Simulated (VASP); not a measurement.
# AlGaAs2 (P3m1) in VASP: single point with r2SCAN

Aim: the single point of AlGaAs2 with r2SCAN.

Everything below comes from runs of VASP 6.6.1. Logs are shortened: lines on timing, memory, paths and dates and some standing lists are left out, and cuts for length are marked.

## (1) The cell of the first run

Symmetry: P3m1, No. 156, trigonal system. The conventional cell has a = 4.012 Å, b = 4.012 Å, c = 20.651 Å, α = 90.00°, β = 90.00°, γ = 120.00°. Al (site symmetry 3m) has 4 As at 2.45 to 2.46 Å within 3.2 Å. Al (site symmetry 3m) has 4 As at 2.45 to 2.46 Å within 3.2 Å. Al (site symmetry 3m) has 4 As at 2.45 to 2.46 Å within 3.2 Å. Within 3.2 Å of Ga (site symmetry 3m) lie 4 As at 2.46 Å. Within 3.2 Å of Ga (site symmetry 3m) lie 4 As at 2.46 Å. Ga (site symmetry 3m) has 3 As at 2.46 Å within 3.2 Å. As (site symmetry 3m) has 3 Ga at 2.46 Å and 1 Al at 2.46 Å within 3.2 Å. As (site symmetry 3m) has 3 Ga at 2.46 Å and 1 Al at 2.46 Å within 3.2 Å.

## (2) Single point, r2SCAN (the distance across one plane changed)

File POSCAR:

```
AlGaAs2
1.0
   -4.0118111769      0.0000000000      0.0000000000
   -2.0059055884     -3.4743303944      0.0000000000
    0.0000000000     -0.0000000001     20.6507510418
Al Ga As
3 3 6
Direct
    0.6666666667      0.6666666667      0.0986163345
    0.0000000000      1.0000000000      0.7330000752
    0.3333333333      0.3333333333      0.4158082048
    0.6666666667      0.6666666667      0.5748874846
    1.0000000000      0.0000000000      0.2576956142
    0.3333333333      0.3333333333      0.8920793550
    0.6666666667      0.6666666667      0.2177157445
    1.0000000000      0.0000000000      0.8520994852
    0.3333333333      0.3333333333      0.5349076149
    0.6666666667      0.6666666667      0.6938526026
    1.0000000000      0.0000000000      0.3766607322
    0.3333333333      0.3333333333      0.0594688619
```

File INCAR.step1:

```
SYSTEM = AlGaAs2
PREC = Accurate
ENCUT = 550
ISMEAR = 0
SIGMA = 0.05
LREAL = .False.
LASPH = .True.
NELM = 120
NBANDS = 51
GGA = PE
ALGO = Normal
EDIFF = 1E-5
LWAVE = .True.
LCHARG = .False.
GGA_COMPAT = .False.
```

File INCAR.step2:

```
SYSTEM = AlGaAs2
PREC = Accurate
ENCUT = 550
EDIFF = 1E-6
ISMEAR = 0
SIGMA = 0.05
LREAL = .False.
LASPH = .True.
NELM = 120
ALGO = Normal
ISIF = 2
LWAVE = .False.
LCHARG = .False.
METAGGA = R2SCAN
LMIXTAU = .True.
NBANDS = 51
ISTART = 1
GGA_COMPAT = .False.
```

File KPOINTS:

```
Automatic mesh
0
Gamma
  8 8 2
  0 0 0
```

Potentials or basis: VASP PAW PBE potentials, release 64 (Al, Ga_d, As).

Started as:

```sh
> cat potpaw_PBE.64/Al/POTCAR potpaw_PBE.64/Ga_d/POTCAR potpaw_PBE.64/As/POTCAR > POTCAR
> cp INCAR.step1 INCAR
> mpirun -np 1 vasp_std > vasp.out
> cp INCAR.step2 INCAR
> mpirun -np 1 vasp_std > vasp.out
```

OUTCAR:

```text
SYSTEM = AlGaAs2
   PREC = Accurate
   ENCUT = 550
   EDIFF = 1E-6
   ISMEAR = 0
   LREAL = .False.
   LASPH = .True.
   NELM = 120
   ISIF = 2
   METAGGA = R2SCAN
   ISTART = 1

 ion  position               nearest neighbor table
   1  0.667  0.667  0.099-  12 2.45  12 2.45  12 2.45   7 2.46
   2  0.000  0.000  0.733-  10 2.45  10 2.45  10 2.45   8 2.46
   3  0.333  0.333  0.416-  11 2.45  11 2.45  11 2.45   9 2.46
   4  0.667  0.667  0.575-  10 2.46   9 2.46   9 2.46   9 2.46
   5  0.000  0.000  0.258-  11 2.46   7 2.46   7 2.46   7 2.46
   6  0.333  0.333  0.892-   8 2.46   8 2.46   8 2.46
   7  0.667  0.667  0.218-   5 2.46   5 2.46   5 2.46   1 2.46
   8  0.000  0.000  0.852-   6 2.46   6 2.46   6 2.46   2 2.46
   9  0.333  0.333  0.535-   4 2.46   4 2.46   4 2.46   3 2.46
  10  0.667  0.667  0.694-   2 2.45   2 2.45   2 2.45   4 2.46
  11  0.000  0.000  0.377-   3 2.45   3 2.45   3 2.45   5 2.46
  12  0.333  0.333  0.059-   1 2.45   1 2.45   1 2.45

  LATTYP: Found a hexagonal cell.
 ALAT       =     4.0118111769
 C/A-ratio  =     5.1474882868

  Lattice vectors:

 A1 = (   2.0059055884,   3.4743303944,   0.0000000000)
 A2 = (  -4.0118111769,   0.0000000000,   0.0000000000)
 A3 = (   0.0000000000,  -0.0000000001,  20.6507510418)

Analysis of symmetry for initial positions (statically):
=====================================================================
 Subroutine PRICEL returns:
 Original cell was already a primitive cell.

 Routine SETGRP: Setting up the symmetry group for a
 hexagonal supercell.

 Subroutine GETGRP returns: Found  6 space group operations
 (whereof  6 operations were pure point group operations)
 out of a pool of 24 trial point group operations.

The static configuration has the point symmetry C_3v.

Analysis of symmetry for dynamics (positions and initial velocities):
=====================================================================
 Subroutine PRICEL returns:
 Original cell was already a primitive cell.

 Routine SETGRP: Setting up the symmetry group for a
 hexagonal supercell.

 Subroutine GETGRP returns: Found  6 space group operations
 (whereof  6 operations were pure point group operations)
 out of a pool of 24 trial point group operations.

The dynamic configuration has the point symmetry C_3v.

 Subroutine INISYM returns: Found  6 space group operations
 (whereof  6 operations are pure point group operations),
[... 119 lines left out ...]
   POTIM  = 0.5000    time-step for ionic-motion
   TEBEG  =    0.0;   TEEND  =   0.0 temperature during run
   PSTRESS=    0.0 pullay stress
   NELECT =      78.0000    total number of electrons
   NUPDOWN=      -1.0000    fix difference up-down
   EMIN   =  10.00;   EMAX   =-10.00  energy-range for DOS
   EFERMI =   0.00;   METHOD = LEGACY
   ISMEAR =     0;   SIGMA  =   0.05  broadening in eV -4-tet -1-fermi 0-gaus
   EFERMI_NEDOS =   21; number of points for ismear=-14 and -15
   IALGO  =     38    algorithm
   IMIX   =      4    mixing-type and parameters
     AMIX     =   0.40;   BMIX     =  1.00
     AMIX_MAG =   1.60;   BMIX_MAG =  1.00
  volume/ion in A,a.u.               =      23.99       161.87
  Fermi-wavevector in a.u.,A,eV,Ry     =   1.059393  2.001963 15.270011  1.122314
  Thomas-Fermi vector in A             =   2.194737
   LORBIT       =      0    0 simple, 1 ext, 2 COOP (PROOUT), +10 PAW based schemes
   METAGGA = R2SCAN    functional components
   LHFCALC =     F    Hartree Fock is set to
   AEXX    =    0.0000 exact exchange contribution
   IVDW    =     0    specifies the selected vdW correction
   LEPSILON=     F    determine dielectric tensor
   LRPA    =     F    only Hartree local field effects (RPA)
 non-spin polarized calculation
 Gauss-broadening in eV      SIGMA  =   0.05
  energy-cutoff  :      550.00
  volume of cell :      287.84
 maximum number of plane-waves:      8502
   NGX = 15   NGY = 15   NGZ = 79

 number of electron      78.0000004 magnetization

 Free energy of the ion-electron system (eV)
  ---------------------------------------------------
  ext. energy  EPLUGINS =         0.00000000
  ---------------------------------------------------
  free energy    TOTEN  =      -147.98724867 eV

  energy without entropy =     -147.98724867  energy(sigma->0) =     -147.98724867

 E-fermi :   3.7499     XC(G=0):  -9.5683

 val. band max:        3.5390323486   @ k =   0.0000   0.0000   0.0000
 cond. band min:       3.9560253588   @ k =   0.5000   0.0000   0.0000
 fundamental gap:      0.4169930102
 Fermi energy:         3.7498553962

 k-point     1 :       0.0000    0.0000    0.0000
  band No.  band energies     occupation
      1     -12.3548      2.00000
      2     -12.3321      2.00000
      3     -12.3321      2.00000
      4     -12.2677      2.00000
      5     -12.2677      2.00000
      6     -12.1225      2.00000
[... 1069 lines left out ...]
     50       8.7140      0.00000
     51       8.8886      0.00000

------------------------ aborting loop because EDIFF is reached ----------------------------------------

  FORCE on cell =-STRESS in cart. coord.  units (eV):
  Direction    XX          YY          ZZ          XY          YZ          ZX
  --------------------------------------------------------------------------------------
  -------------------------------------------------------------------------------------
  Total       -0.3337856     -0.3337856     -4.0109122      0.0000000      0.0000000     -0.0000000
  in kB       -1.8579357     -1.8579357    -22.3257618      0.0000000      0.0000000     -0.0000000
  external PRESSURE =      -8.6805444 kB  Pullay stress =       0.0000000 kB

 VOLUME and BASIS-vectors are now :
 -----------------------------------------------------------------------------
  energy-cutoff  :      550.00
  volume of cell :      287.84
      direct lattice vectors                 reciprocal lattice vectors
    -4.011811177  0.000000000  0.000000000    -0.249263975  0.143912623  0.000000000
    -2.005905588 -3.474330394  0.000000000     0.000000000 -0.287825246 -0.000000000
     0.000000000 -0.000000000 20.650751042     0.000000000  0.000000000  0.048424389

 POSITION                                       TOTAL-FORCE (eV/Angst)
 -----------------------------------------------------------------------------------
     -4.01181     -2.31622      2.03650         0.000000      0.000000     -0.550709
      0.00000     -0.00000     15.13700         0.000000      0.000000     -0.205034
     -2.00591     -1.15811      8.58675         0.000000      0.000000     -0.168573
     -4.01181     -2.31622     11.87186        -0.000000      0.000000     -0.172515
      0.00000     -0.00000      5.32161         0.000000      0.000000     -0.183576
     -2.00591     -1.15811     18.42211        -0.000000     -0.000000      0.954300
     -4.01181     -2.31622      4.49599         0.000000     -0.000000      0.194232
      0.00000     -0.00000     17.59649         0.000000     -0.000000      0.520299
     -2.00591     -1.15811     11.04624         0.000000     -0.000000      0.150114
     -4.01181     -2.31622     14.32858         0.000000     -0.000000      0.186343
      0.00000     -0.00000      7.77833         0.000000     -0.000000      0.202070
     -2.00591     -1.15811      1.22808         0.000000      0.000000     -0.926950
 -----------------------------------------------------------------------------------
    total drift:                               -0.000001     -0.000000      0.004179

  FREE ENERGIE OF THE ION-ELECTRON SYSTEM (eV)
  ---------------------------------------------------
  free  energy   TOTEN  =      -147.9872486715 eV

  energy  without entropy=     -147.9872486715  energy(sigma->0) =     -147.98724867
```

OSZICAR.step1:

```text
N       E                     dE             d eps       ncg     rms          rms(c)
DAV:   1     0.632347374182E+03    0.63235E+03   -0.32967E+04  2142   0.177E+03
DAV:   2     0.519737282828E+02   -0.58037E+03   -0.55223E+03  2328   0.471E+02
DAV:   3    -0.468130641338E+02   -0.98787E+02   -0.94243E+02  2488   0.150E+02
DAV:   4    -0.530888426521E+02   -0.62758E+01   -0.62207E+01  2547   0.384E+01
DAV:   5    -0.532974044160E+02   -0.20856E+00   -0.20809E+00  2712   0.686E+00    0.757E+00
DAV:   6    -0.519380030640E+02    0.13594E+01   -0.33042E+00  2840   0.175E+01    0.444E+00
DAV:   7    -0.518479661692E+02    0.90037E-01   -0.20966E+00  2372   0.552E+00    0.185E+00
DAV:   8    -0.518569633720E+02   -0.89972E-02   -0.37094E-01  2509   0.299E+00    0.813E-01
DAV:   9    -0.518529698426E+02    0.39935E-02   -0.63709E-02  2505   0.125E+00    0.190E-01
DAV:  10    -0.518536633075E+02   -0.69346E-03   -0.15152E-02  2541   0.831E-01    0.131E-01
DAV:  11    -0.518540281195E+02   -0.36481E-03   -0.30424E-03  2600   0.248E-01    0.795E-02
DAV:  12    -0.518543902710E+02   -0.36215E-03   -0.96393E-04  2349   0.123E-01    0.277E-02
DAV:  13    -0.518544401183E+02   -0.49847E-04   -0.14348E-04  2339   0.508E-02    0.882E-03
DAV:  14    -0.518544445058E+02   -0.43875E-05   -0.18758E-05  1813   0.178E-02
   1 F= -.51854445E+02 E0= -.51854362E+02  d E =-.165999E-03
```

Wall time 77 min (1 thread of Intel Xeon 8259CL, shared host); peak memory 0.6 GiB.

Results:

```yaml
Free_energy: -147.9872 eV
Pressure: -0.9 GPa
Largest_force: 0.954 eV/Å
Band_gap_on_the_k_mesh: 0.42 eV (least direct gap 0.43 eV)
```

Forces in eV/Å, atoms in the order of the input:
```
Al   0.000  0.000 -0.551
Al   0.000  0.000 -0.205
Al   0.000  0.000 -0.169
Ga   0.000  0.000 -0.173
Ga   0.000  0.000 -0.184
Ga   0.000  0.000  0.954
As   0.000  0.000  0.194
As   0.000  0.000  0.520
As   0.000  0.000  0.150
As   0.000  0.000  0.186
As   0.000  0.000  0.202
As   0.000  0.000 -0.927
```

Caveat: the cell differs from its parent crystal (the distance across one plane changed); semilocal functionals underestimate gaps, and a narrow one can read as zero; the PAW data sets were made with another functional, which shifts forces and pressure a little. A k mesh can miss the band edges.
